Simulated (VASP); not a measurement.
# TiSi (zincblende type) (F-43m) in VASP: further runs, part 2 of 2

VASP 6.6.1. The steps go on from the part before.

## Step 3: Electric field gradients, PBE

This run uses another cell than the first one, of 24.27 Å³/atom.

Input file INCAR:

```
ALGO     = Normal         # electronic algorithm
EDIFF    = 1E-8           # SCF threshold, eV
ENCUT    = 400            # plane-wave cutoff, eV
GGA      = PE             # functional
GGA_COMPAT= F            
ISIF     = 2              # what is computed and relaxed
ISMEAR   = -1             # smearing method
LASPH    = T              # aspherical terms in the spheres
LCHARG   = F              # write CHGCAR
LEFG     = T            
LREAL    = F              # projectors in reciprocal space
LWAVE    = F              # write WAVECAR
NBANDS   = 15             # bands
NELM     = 120            # most SCF steps
PREC     = Accurate       # precision mode
SIGMA    = 0.05           # smearing width, eV
```

Input file KPOINTS:

```
k-points
0
Gamma
  12 12 12
```

Input file POSCAR:

```
TiSi
1.0
    0.0000000000      2.8954153913      2.8954153913
    2.8954153913      0.0000000000      2.8954153913
    2.8954153913      2.8954153913      0.0000000000
Ti Si
1 1
Direct
    0.0000000000      0.0000000000      0.0000000000
    0.2500000000      0.2500000000      0.2500000000
```

Potentials or basis: VASP PAW PBE potentials, release 64 (Ti_sv, Si).

Launch:

```
> cat potpaw_PBE.64/Ti_sv/POTCAR potpaw_PBE.64/Si/POTCAR > POTCAR
> mpirun -np 1 vasp_std > vasp.out
```

OUTCAR:

```text
EDIFF = 1E-8
   ENCUT = 400
   GGA = PE
   ISIF = 2
   ISMEAR = -1
   LASPH = T
   LREAL = F
   NELM = 120
   PREC = Accurate

 ion  position               nearest neighbor table
   1  0.000  0.000  0.000-   2 2.51   2 2.51   2 2.51   2 2.51
   2  0.250  0.250  0.250-   1 2.51   1 2.51   1 2.51   1 2.51

  LATTYP: Found a face centered cubic cell.
 ALAT       =     5.7908307826

  Lattice vectors:

 A1 = (   0.0000000000,   2.8954153913,   2.8954153913)
 A2 = (   2.8954153913,   0.0000000000,   2.8954153913)
 A3 = (   2.8954153913,   2.8954153913,   0.0000000000)

Analysis of symmetry for initial positions (statically):
=====================================================================
 Subroutine PRICEL returns:
 Original cell was already a primitive cell.

 Routine SETGRP: Setting up the symmetry group for a
 face centered cubic supercell.

 Subroutine GETGRP returns: Found 24 space group operations
 (whereof 24 operations were pure point group operations)
 out of a pool of 48 trial point group operations.

The static configuration has the point symmetry T_d .

Analysis of symmetry for dynamics (positions and initial velocities):
=====================================================================
 Subroutine PRICEL returns:
 Original cell was already a primitive cell.

 Routine SETGRP: Setting up the symmetry group for a
 face centered cubic supercell.

 Subroutine GETGRP returns: Found 24 space group operations
 (whereof 24 operations were pure point group operations)
 out of a pool of 48 trial point group operations.

The dynamic configuration has the point symmetry T_d .

 Subroutine INISYM returns: Found 24 space group operations
 (whereof 24 operations are pure point group operations),
 and found     1 'primitive' translations

----------------------------------------------------------------------------------------

                                     Primitive cell

  volume of cell :      48.5470

  direct lattice vectors                    reciprocal lattice vectors
     0.000000000  2.895415391  2.895415391    -0.172686794  0.172686794  0.172686794
     2.895415391  0.000000000  2.895415391     0.172686794 -0.172686794  0.172686794
     2.895415391  2.895415391  0.000000000     0.172686794  0.172686794 -0.172686794

  length of vectors
     4.094735715  4.094735715  4.094735715     0.299102300  0.299102300  0.299102300

  position of ions in fractional coordinates (direct lattice)
     0.000000000  0.000000000  0.000000000
     0.250000000  0.250000000  0.250000000

  ion indices of the primitive-cell ions
   primitive index   ion index
                 1           1
                 2           2

----------------------------------------------------------------------------------------

 KPOINTS: k-points

[... 82 lines left out ...]
   ISMEAR =    -1;   SIGMA  =   0.05  broadening in eV -4-tet -1-fermi 0-gaus
   EFERMI_NEDOS =   21; number of points for ismear=-14 and -15
   IALGO  =     38    algorithm
   IMIX   =      4    mixing-type and parameters
     AMIX     =   0.40;   BMIX     =  1.00
     AMIX_MAG =   1.60;   BMIX_MAG =  1.00
  volume/ion in A,a.u.               =      24.27       163.81
  Fermi-wavevector in a.u.,A,eV,Ry     =   1.130821  2.136942 17.398540  1.278757
  Thomas-Fermi vector in A             =   2.267519
   LORBIT       =      0    0 simple, 1 ext, 2 COOP (PROOUT), +10 PAW based schemes
   GGA     = PE    functional components
   LHFCALC =     F    Hartree Fock is set to
   AEXX    =    0.0000 exact exchange contribution
   IVDW    =     0    specifies the selected vdW correction
   LEPSILON=     F    determine dielectric tensor
   LRPA    =     F    only Hartree local field effects (RPA)
 non-spin polarized calculation
  energy-cutoff  :      400.00
  volume of cell :       48.55
 maximum number of plane-waves:       903
   NGX = 13   NGY = 13   NGZ = 13

 number of electron      16.0000007 magnetization

 Free energy of the ion-electron system (eV)
  ---------------------------------------------------
  ext. energy  EPLUGINS =         0.00000000
  ---------------------------------------------------
  free energy    TOTEN  =       -12.05342909 eV

  energy without entropy =      -12.04959185  energy(sigma->0) =      -12.05151047

 E-fermi :   3.9784     XC(G=0):  -9.2022

 val. band max:        3.9101056864   @ k =   0.5000   0.5000   0.0000
 cond. band min:       4.0701611124   @ k =   0.5000   0.5000   0.0000
 fundamental gap:      0.1600554260
 Fermi energy:         3.9783739718

 k-point     1 :       0.0000    0.0000    0.0000
  band No.  band energies     occupation
      1     -52.9849      2.00000
      2     -29.2383      2.00000
      3     -29.2383      2.00000
      4     -29.2383      2.00000
      5      -3.9422      2.00000
      6       2.9777      2.00000
      7       2.9777      2.00000
      8       2.9777      2.00000
      9       4.9999      0.00000
     10       4.9999      0.00000
     11       9.5749      0.00000
     12      10.0500      0.00000
     13      10.0500      0.00000
     14      10.0500      0.00000
[... 401 lines left out ...]
      2     -29.2570      2.00000
      3     -29.2451      2.00000
      4     -29.2423      2.00000
      5      -2.3421      2.00000
      6       1.6583      2.00000
      7       2.9347      2.00000
      8       3.3857      1.99999
      9       4.9868      0.00000
     10       5.0964      0.00000
     11       5.4986      0.00000
     12       7.1626      0.00000
     13       7.8287      0.00000
     14      10.6090      0.00000
     15      12.4848      0.00000

 [... further k-points ...]

------------------------ aborting loop because EDIFF is reached ----------------------------------------

  FORCE on cell =-STRESS in cart. coord.  units (eV):
  Direction    XX          YY          ZZ          XY          YZ          ZX
  --------------------------------------------------------------------------------------
  -------------------------------------------------------------------------------------
  Total       -0.0516447     -0.0516447     -0.0516447      0.0000000      0.0000000      0.0000000
  in kB       -1.7044084     -1.7044084     -1.7044084      0.0000000      0.0000000      0.0000000
  external PRESSURE =      -1.7044084 kB  Pullay stress =       0.0000000 kB

 VOLUME and BASIS-vectors are now :
 -----------------------------------------------------------------------------
  energy-cutoff  :      400.00
  volume of cell :       48.55
      direct lattice vectors                 reciprocal lattice vectors
     0.000000000  2.895415391  2.895415391    -0.172686794  0.172686794  0.172686794
     2.895415391  0.000000000  2.895415391     0.172686794 -0.172686794  0.172686794
     2.895415391  2.895415391  0.000000000     0.172686794  0.172686794 -0.172686794

 POSITION                                       TOTAL-FORCE (eV/Angst)
 -----------------------------------------------------------------------------------
      0.00000      0.00000      0.00000        -0.000000     -0.000000     -0.000000
      1.44771      1.44771      1.44771         0.000000      0.000000      0.000000
 -----------------------------------------------------------------------------------
    total drift:                                0.000000      0.000000     -0.000000

  FREE ENERGIE OF THE ION-ELECTRON SYSTEM (eV)
  ---------------------------------------------------
  free  energy   TOTEN  =       -12.0534290927 eV

  energy  without entropy=      -12.0495918513  energy(sigma->0) =      -12.05151047

 Electric field gradients (V/A^2)
---------------------------------------------------------------------
 ion       V_xx      V_yy      V_zz      V_xy      V_xz      V_yz
---------------------------------------------------------------------
   1       0.000    -0.000    -0.000     0.000     0.000     0.000
   2       0.000    -0.000     0.000     0.000     0.000     0.000
---------------------------------------------------------------------

 Electric field gradients after diagonalization (V/A^2)
 (convention: |V_zz| > |V_xx| > |V_yy|)
----------------------------------------------------------------------
 ion       V_xx      V_yy      V_zz     asymmetry (V_yy - V_xx)/ V_zz
----------------------------------------------------------------------
   1      -0.000    -0.000     0.001       0.000
   2      -0.000    -0.000     0.000       0.000
----------------------------------------------------------------------

           NMR quadrupolar parameters

 Cq : quadrupolar parameter    Cq=e*Q*V_zz/h
 eta: asymmetry parameters     (V_yy - V_xx)/ V_zz
 Q  : nuclear electric quadrupole moment in mb (millibarn)
----------------------------------------------------------------------
 ion       Cq(MHz)       eta       Q (mb)
----------------------------------------------------------------------
   1       0.000       0.000       1.000
   2       0.000       0.000       1.000
----------------------------------------------------------------------
```

Wall time 47 s (1 thread of Intel Xeon 8481C, shared host); peak memory 0.17 GiB.

What came out:

```
Free energy                             : -12.0534 eV
Pressure                                : -0.2 GPa
Band gap on the k mesh                  : 0.16 eV
Largest electric field gradient by atom : under 0.05 V/Å² on every atom
```

A k mesh can miss the band edges.
